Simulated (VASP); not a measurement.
# BaHgI4 (Cmmm) in VASP: single point with PBE

Aim: the single point of BaHgI4 with PBE.

Program: VASP 6.6.1. These are calculated values, not measurements. Logs are shortened: lines on timing, memory, paths and dates and some standing lists are left out, and cuts for length are marked.

## Step 1: The cell of the first run

It takes space group Cmmm (No. 65, orthorhombic). Conventional cell: a = 8.891 Å, b = 13.309 Å, c = 6.402 Å, α = 90.00°, β = 90.00°, γ = 90.00°. Within 4.4 Å of Ba (site symmetry mmm) lie 4 I at 3.33 Å. Within 5.6 Å of Hg (site symmetry mmm) lie 12 I at 4.06 to 5.54 Å and 4 Ba at 5.48 Å. I (site symmetry m) has 2 I at 3.16 to 3.24 Å and 1 Ba at 3.33 Å and 1 Hg at 4.06 Å within 4.2 Å.

The cell was generated, and may not be a known phase.

## Step 2: Single point, PBE

INCAR

```
SYSTEM = BaHgI4
PREC = Accurate
ENCUT = 500
EDIFF = 1E-6
ISMEAR = 0
SIGMA = 0.15
LREAL = .FALSE.
LASPH = .TRUE.
NELM = 120
ALGO = Normal
ISIF = 2
LWAVE = .FALSE.
LCHARG = .FALSE.
GGA = PE
NBANDS = 34
GGA_COMPAT = .FALSE.
```

KPOINTS

```
Automatic mesh
0
G
  2 2 2
  0 0 0
```

POSCAR

```
BaHgI4
1.0
    4.4455692304     -6.6546707109      0.0000000000
    4.4455692304      6.6546707109      0.0000000000
    0.0000000000      0.0000000000      6.4019089958
Ba Hg I
1 1 4
Direct
    0.5000000000      0.5000000000      0.0000000000
    0.0000000000      0.0000000000      0.5000000000
    0.7187173810      0.2812826190      0.2529590019
    0.2812826190      0.7187173810      0.2529590019
    0.7187173810      0.2812826190      0.7470409981
    0.2812826190      0.7187173810      0.7470409981
```

Potentials or basis: VASP PAW PBE potentials, release 64 (Ba_sv, Hg, I).

Command:

```bash
cat potpaw_PBE.64/Ba_sv/POTCAR potpaw_PBE.64/Hg/POTCAR potpaw_PBE.64/I/POTCAR > POTCAR
mpirun -np 1 vasp_std > vasp.out
```

OUTCAR:

```text
SYSTEM = BaHgI4
   PREC = Accurate
   ENCUT = 500
   EDIFF = 1E-6
   ISMEAR = 0
   LREAL = .FALSE.
   LASPH = .TRUE.
   NELM = 120
   ISIF = 2
   GGA = PE

 ion  position               nearest neighbor table
   1  0.500  0.500  0.000-   3 3.33   4 3.33   5 3.33   6 3.33
   2  0.000  0.000  0.500-
   3  0.719  0.281  0.253-   5 3.16   5 3.24   1 3.33
   4  0.281  0.719  0.253-   6 3.16   6 3.24   1 3.33
   5  0.719  0.281  0.747-   3 3.16   3 3.24   1 3.33
   6  0.281  0.719  0.747-   4 3.16   4 3.24   1 3.33

  LATTYP: Found a base centered orthorhombic cell.
 ALAT       =     8.8911384608
 B/A-ratio  =     1.4969220736
 C/A-ratio  =     0.7200325385

  Lattice vectors:

 A1 = (   4.4455692304,  -6.6546707109,   0.0000000000)
 A2 = (   4.4455692304,   6.6546707109,   0.0000000000)
 A3 = (   0.0000000000,   0.0000000000,   6.4019089958)

Analysis of symmetry for initial positions (statically):
=====================================================================
 Subroutine PRICEL returns:
 Original cell was already a primitive cell.

 Routine SETGRP: Setting up the symmetry group for a
 base centered orthorhombic supercell.

 Subroutine GETGRP returns: Found  8 space group operations
 (whereof  8 operations were pure point group operations)
 out of a pool of  8 trial point group operations.

The static configuration has the point symmetry D_2h.

Analysis of symmetry for dynamics (positions and initial velocities):
=====================================================================
 Subroutine PRICEL returns:
 Original cell was already a primitive cell.

 Routine SETGRP: Setting up the symmetry group for a
 base centered orthorhombic supercell.

 Subroutine GETGRP returns: Found  8 space group operations
 (whereof  8 operations were pure point group operations)
 out of a pool of  8 trial point group operations.

The dynamic configuration has the point symmetry D_2h.

 Subroutine INISYM returns: Found  8 space group operations
 (whereof  8 operations are pure point group operations),
 and found     1 'primitive' translations

----------------------------------------------------------------------------------------

                                     Primitive cell

  volume of cell :     378.7856

  direct lattice vectors                    reciprocal lattice vectors
     4.445569230 -6.654670711  0.000000000     0.112471536 -0.075135198  0.000000000
     4.445569230  6.654670711  0.000000000     0.112471536  0.075135198  0.000000000
     0.000000000  0.000000000  6.401908996     0.000000000  0.000000000  0.156203408

  length of vectors
     8.002982447  8.002982447  6.401908996     0.135259544  0.135259544  0.156203408

  position of ions in fractional coordinates (direct lattice)
     0.500000000  0.500000000  0.000000000
     0.000000000  0.000000000  0.500000000
     0.718717381  0.281282619  0.252959002
     0.281282619  0.718717381  0.252959002
     0.718717381  0.281282619  0.747040998
     0.281282619  0.718717381  0.747040998

  ion indices of the primitive-cell ions
   primitive index   ion index
                 1           1
                 2           2
                 3           3
                 4           4
                 5           5
                 6           6

----------------------------------------------------------------------------------------

 KPOINTS: Automatic mesh

Automatic generation of k-mesh.
 Grid dimensions read from file:
 generate k-points for:    2    2    2

 Generating k-lattice:

  Cartesian coordinates                     Fractional coordinates (reciprocal lattice)
     0.056235768 -0.037567599  0.000000000     0.500000000  0.000000000  0.000000000
     0.056235768  0.037567599  0.000000000     0.000000000  0.500000000  0.000000000
     0.000000000  0.000000000  0.078101704     0.000000000  0.000000000  0.500000000

  Length of vectors
     0.067629772  0.067629772  0.078101704

  Shift w.r.t. Gamma in fractional coordinates (k-lattice)
     0.000000000  0.000000000  0.000000000

 Subroutine IBZKPT returns following result:
 ===========================================

 Found      6 irreducible k-points:

 Following reciprocal coordinates:
            Coordinates               Weight
  0.000000  0.000000  0.000000      1.000000
  0.500000  0.000000  0.000000      2.000000
  0.500000  0.500000  0.000000      1.000000
  0.000000  0.000000  0.500000      1.000000
  0.500000  0.000000  0.500000      2.000000
  0.500000  0.500000  0.500000      1.000000
   k-points           NKPTS =      6   k-points in BZ     NKDIM =      6   number of bands    NBANDS=     34
   number of dos      NEDOS =    301   number of ions     NIONS =      6
   total plane-waves  NPLWV = 172800
   dimension x,y,z NGX =    60 NGY =   60 NGZ =   48
   dimension x,y,z NGXF=   120 NGYF=  120 NGZF=   96
   ions per type =               1   1   4
   NGX,Y,Z   is equivalent  to a cutoff of  12.46, 12.46, 12.46 a.u.
   NGXF,Y,Z  is equivalent  to a cutoff of  24.93, 24.93, 24.93 a.u.
 SYSTEM =  BaHgI4
   PREC   = accura    normal or accurate (medium, high low for compatibility)
   ISTART =      0    job   : 0-new  1-cont  2-samecut
   ICHARG =      2    charge: 1-file 2-atom 10-const
   ISPIN  =      1    spin polarized calculation?
   LNONCOLLINEAR =      F non collinear calculations
   LSORBIT =      F    spin-orbit coupling
   LASPH  =      T    aspherical Exc in radial PAW
   ENCUT  =  500.0 eV  36.75 Ry    6.06 a.u.  14.59 14.59 11.67*2*pi/ulx,y,z
   NELM   =    120;   NELMIN=  2; NELMDL= -5     # of ELM steps
   EDIFF  = 0.1E-05   stopping-criterion for ELM
   LREAL  =      F    real-space projection
   EDIFFG = 0.1E-04   stopping-criterion for IOM
   NSW    =      0    number of steps for IOM
   IBRION =     -1    ionic relax: 0-MD 1-quasi-New 2-CG
   NFREE  =      0    steps in history (QN), initial steepest desc. (CG)
   ISIF   =      2    stress and relaxation
   ISYM   =      2    0-nonsym 1-usesym 2-fastsym
   POTIM  = 0.5000    time-step for ionic-motion
   TEBEG  =    0.0;   TEEND  =   0.0 temperature during run
   PSTRESS=    0.0 pullay stress
   NELECT =      50.0000    total number of electrons
   NUPDOWN=      -1.0000    fix difference up-down
   EMIN   =  10.00;   EMAX   =-10.00  energy-range for DOS
   EFERMI =   0.00;   METHOD = LEGACY
   ISMEAR =     0;   SIGMA  =   0.15  broadening in eV -4-tet -1-fermi 0-gaus
   EFERMI_NEDOS =   21; number of points for ismear=-14 and -15
   IALGO  =     38    algorithm
   IMIX   =      4    mixing-type and parameters
     AMIX     =   0.40;   BMIX     =  1.00
     AMIX_MAG =   1.60;   BMIX_MAG =  1.00
  volume/ion in A,a.u.               =      63.13       426.03
  Fermi-wavevector in a.u.,A,eV,Ry     =   0.833554  1.575188  9.453492  0.694812
  Thomas-Fermi vector in A             =   1.946797
   LORBIT       =      0    0 simple, 1 ext, 2 COOP (PROOUT), +10 PAW based schemes
   GGA     = PE    functional components
   LHFCALC =     F    Hartree Fock is set to
   AEXX    =    0.0000 exact exchange contribution
   IVDW    =     0    specifies the selected vdW correction
   LEPSILON=     F    determine dielectric tensor
   LRPA    =     F    only Hartree local field effects (RPA)
 non-spin polarized calculation
 Gauss-broadening in eV      SIGMA  =   0.15
  energy-cutoff  :      500.00
  volume of cell :      378.79
 maximum number of plane-waves:      9636
 NGX is ok and might be reduce to    60

 number of electron      49.9999998 magnetization

 Free energy of the ion-electron system (eV)
  ---------------------------------------------------
  ext. energy  EPLUGINS =         0.00000000
  ---------------------------------------------------
  free energy    TOTEN  =       -12.87844485 eV

  energy without entropy =      -12.87844485  energy(sigma->0) =      -12.87844485

 E-fermi :   0.2983     XC(G=0):  -6.2300

 val. band max:       -0.3569459051   @ k =   0.5000   0.5000   0.0000
 cond. band min:       1.8127456555   @ k =   0.5000   0.5000   0.0000
 fundamental gap:      2.1696915606
 Fermi energy:         0.2982539943

 k-point     1 :       0.0000    0.0000    0.0000
  band No.  band energies     occupation
      1     -28.3511      2.00000
      2     -13.7947      2.00000
      3     -13.6376      2.00000
      4     -13.5850      2.00000
      5     -12.6136      2.00000
      6     -12.1272      2.00000
[... 26 lines left out ...]
     33       4.4867      0.00000
     34       4.9377      0.00000

 k-point     2 :       0.5000    0.0000    0.0000
  band No.  band energies     occupation
      1     -28.3511      2.00000
      2     -13.8027      2.00000
      3     -13.6377      2.00000
      4     -13.5843      2.00000
      5     -12.5709      2.00000
      6     -12.1635      2.00000
[... 26 lines left out ...]
     33       4.5080      0.00000
     34       4.7252      0.00000

 k-point     3 :       0.5000    0.5000    0.0000
  band No.  band energies     occupation
      1     -28.3511      2.00000
      2     -13.8107      2.00000
      3     -13.6378      2.00000
      4     -13.5836      2.00000
      5     -12.5285      2.00000
      6     -12.1970      2.00000
[... 26 lines left out ...]
     33       4.4228      0.00000
     34       4.9835      0.00000

 k-point     4 :       0.0000    0.0000    0.5000
  band No.  band energies     occupation
      1     -28.3511      2.00000
      2     -13.7264      2.00000
      3     -13.6374      2.00000
      4     -13.6118      2.00000
      5     -11.9842      2.00000
      6     -11.9566      2.00000
[... 26 lines left out ...]
     33       4.5697      0.00000
     34       4.6289      0.00000

 k-point     5 :       0.5000    0.0000    0.5000
  band No.  band energies     occupation
      1     -28.3511      2.00000
      2     -13.7311      2.00000
      3     -13.6375      2.00000
      4     -13.6101      2.00000
      5     -11.9989      2.00000
      6     -11.9437      2.00000
[... 26 lines left out ...]
     33       4.4841      0.00000
     34       4.6441      0.00000

 k-point     6 :       0.5000    0.5000    0.5000
  band No.  band energies     occupation
      1     -28.3511      2.00000
      2     -13.7359      2.00000
      3     -13.6375      2.00000
      4     -13.6085      2.00000
      5     -12.0382      2.00000
      6     -11.9021      2.00000
[... 26 lines left out ...]
     33       4.4768      0.00000
     34       4.7350      0.00000

------------------------ aborting loop because EDIFF is reached ----------------------------------------

  FORCE on cell =-STRESS in cart. coord.  units (eV):
  Direction    XX          YY          ZZ          XY          YZ          ZX
  --------------------------------------------------------------------------------------
  -------------------------------------------------------------------------------------
  Total        0.5057407      0.5998263      0.2779823      0.0000000      0.0000000      0.0000000
  in kB        2.1391688      2.5371296      1.1758022      0.0000000      0.0000000      0.0000000
  external PRESSURE =       1.9507002 kB  Pullay stress =       0.0000000 kB

 VOLUME and BASIS-vectors are now :
 -----------------------------------------------------------------------------
  energy-cutoff  :      500.00
  volume of cell :      378.79
      direct lattice vectors                 reciprocal lattice vectors
     4.445569230 -6.654670711  0.000000000     0.112471536 -0.075135198  0.000000000
     4.445569230  6.654670711  0.000000000     0.112471536  0.075135198  0.000000000
     0.000000000  0.000000000  6.401908996     0.000000000  0.000000000  0.156203408

 POSITION                                       TOTAL-FORCE (eV/Angst)
 -----------------------------------------------------------------------------------
      4.44557      0.00000      0.00000         0.000000      0.000000      0.000000
      0.00000      0.00000      3.20095         0.000000     -0.000000      0.000000
      4.44557     -2.91098      1.61942         0.000000     -0.039657      0.037845
      4.44557      2.91098      1.61942         0.000000      0.039657      0.037845
      4.44557     -2.91098      4.78249         0.000000     -0.039657     -0.037845
      4.44557      2.91098      4.78249         0.000000      0.039657     -0.037845
 -----------------------------------------------------------------------------------
    total drift:                               -0.000000      0.000000     -0.000000

  FREE ENERGIE OF THE ION-ELECTRON SYSTEM (eV)
  ---------------------------------------------------
  free  energy   TOTEN  =       -12.8784448498 eV

  energy  without entropy=      -12.8784448498  energy(sigma->0) =      -12.87844485
```

It used 69 s of CPU time on 1 thread of Intel(R) Xeon(R) Processor (Emerald Rapids), on a shared host.

Results:

```yaml
Free_energy: -12.8784 eV
Pressure: 0.2 GPa
Largest_force: 0.055 eV/Å
Band_gap_on_the_k_mesh: zero (bands 25 and 26 overlap by 3.33 eV)
```

Forces in eV/Å, atoms in the order of the input:
```
Ba   0.000  0.000  0.000
Hg   0.000  0.000  0.000
I    0.000 -0.040  0.038
I    0.000  0.040  0.038
I    0.000 -0.040 -0.038
I    0.000  0.040 -0.038
```

Stress tensor (GPa, compression positive):
```
0.21 0.00 0.00
0.00 0.25 0.00
0.00 0.00 0.12
```

Caveat: the k points lie up to 0.49 Å⁻¹ apart, too coarse for converged energies and pressures of a metal; spin-orbit coupling is left out, which moves the levels of the heavy elements.

The gap in the log of VASP goes by the Fermi energy; the results here count the filled bands.